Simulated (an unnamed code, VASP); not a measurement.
**BaTiO3 in VASP and in the unnamed code**

INCAR

```
SYSTEM = BaTiO3
PREC     = Accurate       ! precision mode
ENCUT    = 1340           ! plane-wave cutoff, eV
EDIFF    = 1E-6           ! SCF threshold, eV
ISMEAR   = 0              ! smearing method
SIGMA    = 0.05           ! smearing width, eV
LREAL    = .FALSE.        ! projectors in reciprocal space
LASPH    = .TRUE.         ! aspherical terms in the spheres
NELM     = 120            ! most SCF steps
ALGO     = Normal         ! electronic algorithm
ISIF     = 2              ! what is computed and relaxed
LWAVE    = .FALSE.        ! write WAVECAR
LCHARG   = .FALSE.        ! write CHGCAR
GGA      = PE             ! functional
NBANDS   = 28             ! bands
GGA_COMPAT= .FALSE.
```

KPOINTS

```
regular mesh
0
G
  8 8 8
  0 0 0
```

The input POSCAR:

```
BaTiO3
1.0
    3.6826626998      0.0000000000      0.0000000000
    0.0000000000      3.6826626998      0.0000000000
    0.0000000000      0.0000000000      4.7875204225
Ba Ti O
1 1 3
Direct
    0.0000000000      0.0000000000      0.0000000000
    0.5000000000      0.5000000000      0.5000000000
    0.5000000000      0.5000000000      0.0000000000
    0.5000000000      0.0000000000      0.5000000000
    0.0000000000      0.5000000000      0.5000000000
```

Input for the unnamed code:

```yaml
crystal:
  lattice:
    - [3.6826626998, 0.0, 0.0]
    - [0.0, 3.6826626998, 0.0]
    - [0.0, 0.0, 4.7875204225]
  atoms:
    - { symbol: Ba, position: [0.0, 0.0, 0.0] }
    - { symbol: Ti, position: [0.5, 0.5, 0.5] }
    - { symbol: O, position: [0.5, 0.5, 0.0] }
    - { symbol: O, position: [0.5, 0.0, 0.5] }
    - { symbol: O, position: [0.0, 0.5, 0.5] }
basis:
  ecutwfc: 420
kpoints:
  mp_grid: { grid: [8, 8, 8] }
hamiltonian:
  xc: pbe
scf:
  occupations: { method: gaussian, width: 0.05 }
output:
  forces: true
  stress: true
  eigenvalues: true
```

Alike in both runs: task single point; functional PBE; k mesh 8 × 8 × 8; occupations gaussian, width 0.05 eV; no spin polarisation.

|  | VASP | unnamed code |
| --- | --- | --- |
| version | VASP 6.6.1 | unnamed code |
| potentials or method | VASP PAW PBE potentials, release 64 (Ba_sv, Ti_sv, O_h) | scalar-relativistic, plane waves, PAW |
| plane-wave cutoff (eV) | 1340 | 420 |
| valence electrons in the cell | 40 | 40 |

```csv
,VASP,unnamed code,unnamed code less VASP
gap on the k mesh at the Fermi level (eV),1.27,1.34,+0.075
least direct gap on the mesh (eV),1.63,1.73,+0.091
pressure (GPa),17.7,15.8,-1.86
"traceless stress, the component that is largest in VASP (GPa)",-30.55,-29.16,+1.394
```

The functional is the same, so the differences come from potentials, cutoffs and numerics.

Neither program's run includes spin-orbit coupling.

Cost of the runs:

- unnamed code: 10 s of wall time on 1 thread of an AMD EPYC 7R43 (Zen 3), started by `dft run input.yaml --threads 1 --pin off --max-ram 2560MiB --backend cpu --events-out ev --progress --plain --runs-dir out`.

Each time is that of a single run on a host shared with other jobs, which can slow it. A time includes anything else that the run computed. The unnamed code was a development build. These times show the scale of the cost.
